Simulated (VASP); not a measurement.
# AlN in VASP: single point with PBE

Aim: the single point of AlN with PBE.

Everything below comes from runs of VASP 6.6.1. Logs are shortened: lines on timing, memory, paths and dates and some standing lists are left out, and cuts for length are marked.

## (1) The cell of the first run

The typed cell holds 16 atoms: a = 6.260 Å, b = 6.260 Å, c = 5.017 Å, α = 90.00°, β = 90.00°, γ = 120.00°.

## (2) Single point, PBE

INCAR

```
SYSTEM = AlN
PREC = Accurate
ENCUT = 600
EDIFF = 1E-6
ISMEAR = -1
SIGMA = 0.01
LREAL = .False.
LASPH = .True.
NELM = 120
ALGO = Normal
ISIF = 2
LWAVE = .False.
LCHARG = .False.
GGA = PE
NBANDS = 46
GGA_COMPAT = .False.
```

KPOINTS

```
Automatic mesh
0
Gamma
  1 1 2
  0 0 0
```

POSCAR

```
AlN
1.0
    6.2595139092      0.0000000618      0.0000000000
   -3.1297570081      5.4208980298      0.0000000000
    0.0000000000      0.0000000000      5.0174032950
Al N
8 8
Direct
    0.3335524029      0.1664661886      0.5000247806
    0.3335524029      0.6664661886      0.5000247806
    0.8335524029      0.1664661886      0.5000247806
    0.8335524029      0.6664661886      0.5000247806
    0.1664661886      0.3335524029      0.0000247806
    0.1664661886      0.8335524029      0.0000247806
    0.6664661886      0.3335524029      0.0000247806
    0.6664661886      0.8335524029      0.0000247806
    0.3319615438      0.1680198647      0.8799752194
    0.1680198647      0.3319615438      0.3799752194
    0.3319615438      0.6680198647      0.8799752194
    0.1680198647      0.8319615438      0.3799752194
    0.8319615438      0.1680198647      0.8799752194
    0.6680198647      0.3319615438      0.3799752194
    0.8319615438      0.6680198647      0.8799752194
    0.6680198647      0.8319615438      0.3799752194
```

Potentials or basis: VASP PAW PBE potentials, release 64 (Al, N).

Started as:

```console
cat potpaw_PBE.64/Al/POTCAR potpaw_PBE.64/N/POTCAR > POTCAR
mpirun -np 1 vasp_std > vasp.out
```

OUTCAR:

```text
SYSTEM = AlN
   PREC = Accurate
   ENCUT = 600
   EDIFF = 1E-6
   ISMEAR = -1
   LREAL = .False.
   LASPH = .True.
   NELM = 120
   ISIF = 2
   GGA = PE

 ion  position               nearest neighbor table
   1  0.334  0.166  0.500-  10 1.89   9 1.91  14 1.91  12 1.91   6 3.09   6 3.09   7 3.09   7 3.09
                             5 3.09   5 3.09   2 3.13   2 3.13   3 3.13   3 3.13   4 3.13   4 3.13
   2  0.334  0.666  0.500-  12 1.89  11 1.91  16 1.91  10 1.91   5 3.09   5 3.09   8 3.09   8 3.09
                             6 3.09   6 3.09   1 3.13   1 3.13   4 3.13   4 3.13   3 3.13   3 3.13
   3  0.834  0.166  0.500-  14 1.89  13 1.91  10 1.91  16 1.91   8 3.09   8 3.09   5 3.09   5 3.09
                             7 3.09   7 3.09   4 3.13   4 3.13   1 3.13   1 3.13   2 3.13   2 3.13
   4  0.834  0.666  0.500-  16 1.89  15 1.91  12 1.91  14 1.91   7 3.09   7 3.09   6 3.09   6 3.09
                             8 3.09   8 3.09   3 3.13   3 3.13   2 3.13   2 3.13   1 3.13   1 3.13
   5  0.166  0.334  0.000-   9 1.89  10 1.91  11 1.91  13 1.91   2 3.09   2 3.09   3 3.09   3 3.09
                             1 3.09   1 3.09   6 3.13   6 3.13   7 3.13   7 3.13   8 3.13   8 3.13
   6  0.166  0.834  0.000-  11 1.89  12 1.91   9 1.91  15 1.91   1 3.09   1 3.09   4 3.09   4 3.09
                             2 3.09   2 3.09   5 3.13   5 3.13   8 3.13   8 3.13   7 3.13   7 3.13
   7  0.666  0.334  0.000-  13 1.89  14 1.91  15 1.91   9 1.91   4 3.09   4 3.09   1 3.09   1 3.09
                             3 3.09   3 3.09   8 3.13   8 3.13   5 3.13   5 3.13   6 3.13   6 3.13
   8  0.666  0.834  0.000-  15 1.89  16 1.91  13 1.91  11 1.91   3 3.09   3 3.09   2 3.09   2 3.09
                             4 3.09   4 3.09   7 3.13   7 3.13   6 3.13   6 3.13   5 3.13   5 3.13
   9  0.332  0.168  0.880-   5 1.89   1 1.91   6 1.91   7 1.91
  10  0.168  0.332  0.380-   1 1.89   5 1.91   3 1.91   2 1.91
  11  0.332  0.668  0.880-   6 1.89   2 1.91   5 1.91   8 1.91
  12  0.168  0.832  0.380-   2 1.89   6 1.91   4 1.91   1 1.91
  13  0.832  0.168  0.880-   7 1.89   3 1.91   8 1.91   5 1.91
  14  0.668  0.332  0.380-   3 1.89   7 1.91   1 1.91   4 1.91
  15  0.832  0.668  0.880-   8 1.89   4 1.91   7 1.91   6 1.91
  16  0.668  0.832  0.380-   4 1.89   8 1.91   2 1.91   3 1.91

  LATTYP: Found a hexagonal cell.
 ALAT       =     6.2595139092
 C/A-ratio  =     0.8015643655

  Lattice vectors:

 A1 = (   6.2595139092,   0.0000000618,   0.0000000000)
 A2 = (  -3.1297570081,   5.4208980298,   0.0000000000)
 A3 = (   0.0000000000,   0.0000000000,   5.0174032950)

Analysis of symmetry for initial positions (statically):
=====================================================================
 Subroutine PRICEL returns following result:

  LATTYP: Found a hexagonal cell.
 ALAT       =     3.1297569546
 C/A-ratio  =     1.6031287310

  Lattice vectors:

 A1 = (   3.1297569546,   0.0000000309,   0.0000000000)
 A2 = (  -1.5648785040,   2.7104490149,   0.0000000000)
 A3 = (   0.0000000000,   0.0000000000,   5.0174032950)

   4 primitive cells build up your supercell.

 Routine SETGRP: Setting up the symmetry group for a
 hexagonal supercell.

 Subroutine GETGRP returns: Found  2 space group operations
 (whereof  1 operations were pure point group operations)
 out of a pool of 24 trial point group operations.

The static configuration has the point symmetry C_1 .
 The point group associated with its full space group is C_1h.

Analysis of symmetry for dynamics (positions and initial velocities):
=====================================================================
 Subroutine PRICEL returns following result:

  LATTYP: Found a hexagonal cell.
 ALAT       =     3.1297569546
 C/A-ratio  =     1.6031287310

  Lattice vectors:

 A1 = (   3.1297569546,   0.0000000309,   0.0000000000)
 A2 = (  -1.5648785040,   2.7104490149,   0.0000000000)
 A3 = (   0.0000000000,   0.0000000000,   5.0174032950)

   4 primitive cells build up your supercell.

 Routine SETGRP: Setting up the symmetry group for a
 hexagonal supercell.

 Subroutine GETGRP returns: Found  2 space group operations
 (whereof  1 operations were pure point group operations)
 out of a pool of 24 trial point group operations.

The dynamic configuration has the point symmetry C_1 .
 The point group associated with its full space group is C_1h.

 Subroutine INISYM returns: Found  2 space group operations
 (whereof  1 operations are pure point group operations),
 and found     4 'primitive' translations

----------------------------------------------------------------------------------------

                                     Primitive cell

  volume of cell :      42.5629

  direct lattice vectors                    reciprocal lattice vectors
     3.129756955  0.000000031  0.000000000     0.319513626  0.184471282  0.000000000
    -1.564878504  2.710449015  0.000000000    -0.000000004  0.368942559  0.000000000
     0.000000000  0.000000000  5.017403295     0.000000000  0.000000000  0.199306283

  length of vectors
     3.129756955  3.129756955  5.017403295     0.368942559  0.368942559  0.199306283

  position of ions in fractional coordinates (direct lattice)
     0.667104806  0.332932377  0.500024781
     0.332932377  0.667104806  0.000024781
     0.663923088  0.336039729  0.879975219
     0.336039729  0.663923088  0.379975219

  ion indices of the primitive-cell ions
   primitive index   ion index
                 1           1
                 2           5
                 3           9
                 4          10

----------------------------------------------------------------------------------------

 KPOINTS: Automatic mesh

Automatic generation of k-mesh.
 Grid dimensions read from file:
 generate k-points for:    1    1    2

 Generating k-lattice:

  Cartesian coordinates                     Fractional coordinates (reciprocal lattice)
     0.159756813  0.092235641  0.000000000     1.000000000 -0.000000000  0.000000000
    -0.000000002  0.184471279  0.000000000     0.000000000  1.000000000  0.000000000
     0.000000000  0.000000000  0.099653141     0.000000000  0.000000000  0.500000000

  Length of vectors
     0.184471279  0.184471279  0.099653141

  Shift w.r.t. Gamma in fractional coordinates (k-lattice)
     0.000000000  0.000000000  0.000000000

 Subroutine IBZKPT returns following result:
 ===========================================

 Found      2 irreducible k-points:

 Following reciprocal coordinates:
            Coordinates               Weight
  0.000000  0.000000  0.000000      1.000000
  0.000000  0.000000  0.500000      1.000000
   k-points           NKPTS =      2   k-points in BZ     NKDIM =      2   number of bands    NBANDS=     46
   number of dos      NEDOS =    301   number of ions     NIONS =     16
   total plane-waves  NPLWV = 100000
   dimension x,y,z NGX =    50 NGY =   50 NGZ =   40
   dimension x,y,z NGXF=   100 NGYF=  100 NGZF=   80
   ions per type =               8   8
   NGX,Y,Z   is equivalent  to a cutoff of  13.28, 13.28, 13.25 a.u.
   NGXF,Y,Z  is equivalent  to a cutoff of  26.56, 26.56, 26.51 a.u.
 SYSTEM =  AlN
   PREC   = accura    normal or accurate (medium, high low for compatibility)
   ISTART =      0    job   : 0-new  1-cont  2-samecut
   ICHARG =      2    charge: 1-file 2-atom 10-const
   ISPIN  =      1    spin polarized calculation?
   LNONCOLLINEAR =      F non collinear calculations
   LSORBIT =      F    spin-orbit coupling
   LASPH  =      T    aspherical Exc in radial PAW
   ENCUT  =  600.0 eV  44.10 Ry    6.64 a.u.  12.50 12.50 10.02*2*pi/ulx,y,z
   NELM   =    120;   NELMIN=  2; NELMDL= -5     # of ELM steps
   EDIFF  = 0.1E-05   stopping-criterion for ELM
   LREAL  =      F    real-space projection
   EDIFFG = 0.1E-04   stopping-criterion for IOM
   NSW    =      0    number of steps for IOM
   IBRION =     -1    ionic relax: 0-MD 1-quasi-New 2-CG
   NFREE  =      0    steps in history (QN), initial steepest desc. (CG)
   ISIF   =      2    stress and relaxation
   ISYM   =      2    0-nonsym 1-usesym 2-fastsym
   POTIM  = 0.5000    time-step for ionic-motion
   TEBEG  =    0.0;   TEEND  =   0.0 temperature during run
   PSTRESS=    0.0 pullay stress
   NELECT =      64.0000    total number of electrons
   NUPDOWN=      -1.0000    fix difference up-down
   EMIN   =  10.00;   EMAX   =-10.00  energy-range for DOS
   EFERMI =   0.00;   METHOD = LEGACY
   ISMEAR =    -1;   SIGMA  =   0.01  broadening in eV -4-tet -1-fermi 0-gaus
   EFERMI_NEDOS =   21; number of points for ismear=-14 and -15
   IALGO  =     38    algorithm
   IMIX   =      4    mixing-type and parameters
     AMIX     =   0.40;   BMIX     =  1.00
     AMIX_MAG =   1.60;   BMIX_MAG =  1.00
  volume/ion in A,a.u.               =      10.64        71.81
  Fermi-wavevector in a.u.,A,eV,Ry     =   1.181511  2.232733 18.993310  1.395969
  Thomas-Fermi vector in A             =   2.317783
   LORBIT       =      0    0 simple, 1 ext, 2 COOP (PROOUT), +10 PAW based schemes
   GGA     = PE    functional components
   LHFCALC =     F    Hartree Fock is set to
   AEXX    =    0.0000 exact exchange contribution
   IVDW    =     0    specifies the selected vdW correction
   LEPSILON=     F    determine dielectric tensor
   LRPA    =     F    only Hartree local field effects (RPA)
 non-spin polarized calculation
  energy-cutoff  :      600.00
  volume of cell :      170.25
 maximum number of plane-waves:      5708
 NGX is ok and might be reduce to    50

 number of electron      63.9999995 magnetization

 Free energy of the ion-electron system (eV)
  ---------------------------------------------------
  ext. energy  EPLUGINS =         0.00000000
  ---------------------------------------------------
  free energy    TOTEN  =      -114.16738194 eV

  energy without entropy =     -114.16738194  energy(sigma->0) =     -114.16738194

 E-fermi :   6.4649     XC(G=0): -10.7734

 val. band max:        6.1597831227   @ k =   0.0000   0.0000   0.0000
 cond. band min:      10.1586232077   @ k =   0.0000   0.0000   0.0000
 fundamental gap:      3.9988400850
 Fermi energy:         6.4648910311

 k-point     1 :       0.0000    0.0000    0.0000
  band No.  band energies     occupation
      1      -8.9312      2.00000
      2      -6.9910      2.00000
      3      -6.9910      2.00000
      4      -6.9576      2.00000
      5      -6.8022      2.00000
      6      -6.3154      2.00000
[... 36 lines left out ...]
     43      14.1397      0.00000
     44      16.2611      0.00000

 k-point     2 :       0.0000    0.0000    0.5000
  band No.  band energies     occupation
      1      -8.0520      2.00000
      2      -8.0520      2.00000
      3      -6.6102      2.00000
      4      -6.6102      2.00000
      5      -6.6102      2.00000
      6      -6.6102      2.00000
[... 36 lines left out ...]
     43      15.1658      0.00000
     44      15.1658      0.00000
 [bands above 44 left out]

------------------------ aborting loop because EDIFF is reached ----------------------------------------

  FORCE on cell =-STRESS in cart. coord.  units (eV):
  Direction    XX          YY          ZZ          XY          YZ          ZX
  --------------------------------------------------------------------------------------
  -------------------------------------------------------------------------------------
  Total        5.1926085      4.3492704     -7.3519857     -0.7303521     -0.0032910     -0.0019000
  in kB       48.8658322     40.9294713    -69.1869800     -6.8730899     -0.0309701     -0.0178806
  external PRESSURE =       6.8694412 kB  Pullay stress =       0.0000000 kB

 VOLUME and BASIS-vectors are now :
 -----------------------------------------------------------------------------
  energy-cutoff  :      600.00
  volume of cell :      170.25
      direct lattice vectors                 reciprocal lattice vectors
     6.259513909  0.000000062  0.000000000     0.159756813  0.092235641  0.000000000
    -3.129757008  5.420898030  0.000000000    -0.000000002  0.184471279  0.000000000
     0.000000000  0.000000000  5.017403295     0.000000000  0.000000000  0.199306283

 POSITION                                       TOTAL-FORCE (eV/Angst)
 -----------------------------------------------------------------------------------
      1.56688      0.90240      2.50883         0.111538     -0.066220     -0.428665
      0.00200      3.61285      2.50883         0.111538     -0.066220     -0.428665
      4.69663      0.90240      2.50883         0.111538     -0.066220     -0.428665
      3.13176      3.61285      2.50883         0.111538     -0.066220     -0.428665
     -0.00194      1.80815      0.00012        -0.113117      0.063485     -0.428665
     -1.56682      4.51860      0.00012        -0.113117      0.063485     -0.428665
[... 8 lines left out ...]
      3.11694      3.62127      4.41519         0.186158     -0.105655      0.428665
      1.57764      4.50998      1.90649        -0.184579      0.108390      0.428665
 -----------------------------------------------------------------------------------
    total drift:                               -0.000012     -0.000021      0.002076

  FREE ENERGIE OF THE ION-ELECTRON SYSTEM (eV)
  ---------------------------------------------------
  free  energy   TOTEN  =      -114.1673819360 eV

  energy  without entropy=     -114.1673819360  energy(sigma->0) =     -114.16738194
```

It took 45 s on 1 thread of Intel Xeon 8481C, shared host; peak memory 0.29 GiB.

Results:

| Quantity | Value |
| --- | --- |
| Free energy | -114.1674 eV |
| Pressure | 0.7 GPa |
| Largest force | 0.479 eV/Å |
| Band gap on the k mesh | 4.00 eV |

Forces on the atoms (eV/Å):
```
Al   0.112 -0.066 -0.429
Al   0.112 -0.066 -0.429
Al   0.112 -0.066 -0.429
Al   0.112 -0.066 -0.429
Al  -0.113  0.063 -0.429
Al  -0.113  0.063 -0.429
Al  -0.113  0.063 -0.429
Al  -0.113  0.063 -0.429
N    0.186 -0.106  0.429
N   -0.185  0.108  0.429
N    0.186 -0.106  0.429
N   -0.185  0.108  0.429
N    0.186 -0.106  0.429
N   -0.185  0.108  0.429
N    0.186 -0.106  0.429
N   -0.185  0.108  0.429
```

Levels at points of the mesh, in eV from the valence-band top:
```csv
k point,band 28,band 29,band 30,band 31,band 32,band 33,band 34,band 35,band 36,band 37
"(0.00, 0.00, 0.00)",-0.65,-0.62,-0.16,-0.15,0.00,4.00,5.58,5.58,5.59,5.64
"(0.00, 0.00, 0.50)",-1.33,-0.51,-0.51,-0.47,-0.47,5.08,5.08,5.14,5.14,5.14
```

Caveat: the k points lie up to 1.16 Å⁻¹ apart.
